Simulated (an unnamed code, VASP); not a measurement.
**BaTe: VASP beside the unnamed code**

INCAR

```
PREC     = Accurate       # precision mode
ENCUT    = 520            # plane-wave cutoff, eV
EDIFF    = 1E-8           # SCF threshold, eV
ISMEAR   = -1             # smearing method
SIGMA    = 0.05           # smearing width, eV
LREAL    = F              # projectors in reciprocal space
LASPH    = T              # aspherical terms in the spheres
NELM     = 100            # most SCF steps
ALGO     = Normal         # electronic algorithm
ISIF     = 2              # what is computed and relaxed
LWAVE    = F              # write WAVECAR
LCHARG   = F              # write CHGCAR
GGA      = PS             # functional
LEFG     = T            
NBANDS   = 15             # bands
```

Contents of KPOINTS:

```
regular mesh
0
Gamma
  10 10 10
```

File POSCAR:

```
BaTe
1.0
    0.0000000000      3.4325834396      3.4325834396
    3.4325834396      0.0000000000      3.4325834396
    3.4325834396      3.4325834396      0.0000000000
Ba Te
1 1
Direct
    0.0000000000      0.0000000000      0.0000000000
    0.5000000000      0.5000000000      0.5000000000
```

Input for the unnamed code:

```yaml
crystal:
  lattice:
    - [0.0, 3.4325834396, 3.4325834396]
    - [3.4325834396, 0.0, 3.4325834396]
    - [3.4325834396, 3.4325834396, 0.0]
  atoms:
    - { symbol: Ba, position: [0.0, 0.0, 0.0] }
    - { symbol: Te, position: [0.5, 0.5, 0.5] }
kpoints:
  mp_grid: { grid: [10, 10, 10] }
scf:
  occupations: { method: fermi_dirac, width: 0.05 }
hamiltonian:
  xc: pbesol
  pseudopotentials: { kind: all_electron, datasets: crystal }
output:
  forces: true
  stress: true
  eigenvalues: true
  efg: { contact_densities: true }
```

Change from the starting cell: volume scaled by 1.02, crystal datasets.

Alike in both runs: task electric field gradients; functional PBEsol; k mesh 10 × 10 × 10; occupations fermi-dirac, width 0.05 eV; no spin polarisation.

|  | VASP | unnamed code |
| --- | --- | --- |
| version | VASP 6.6.1 | unnamed code |
| potentials or method | VASP PAW PBE potentials, release 64 (Ba_sv, Te), cutoff 520 eV | all-electron PAW with datasets made for the crystal, scalar-relativistic |

The unnamed code gave:

| Quantity | Value |
| --- | --- |
| pressure (GPa) | 1.1 |

Estimate VASP's values.

pressure (GPa): 1.6.

VASP's potentials were made for PBE, not for PBEsol. The unnamed code ran all-electron here, and VASP with PAW potentials.

Neither program's run includes spin-orbit coupling.

Cost of the runs:

|  | VASP | unnamed code |
| --- | --- | --- |
| wall time | not given | 10 s |
| run on | 1 core | 1 thread |
| processor | Intel Xeon Platinum 8559C (Emerald Rapids) | Intel Xeon Platinum 8488C (Sapphire Rapids) |
| launch command | `mpirun -np 1 vasp_std > vasp.out` | `dft run input.yaml --threads 1 --pin off --max-ram 3072MiB --backend cpu --events-out ev --progress --plain --runs-dir out` |

Each run was timed once on a shared host, so it is rough. A run may also have computed things that aren't shown. The unnamed code was a development build. These times show the scale of the cost.
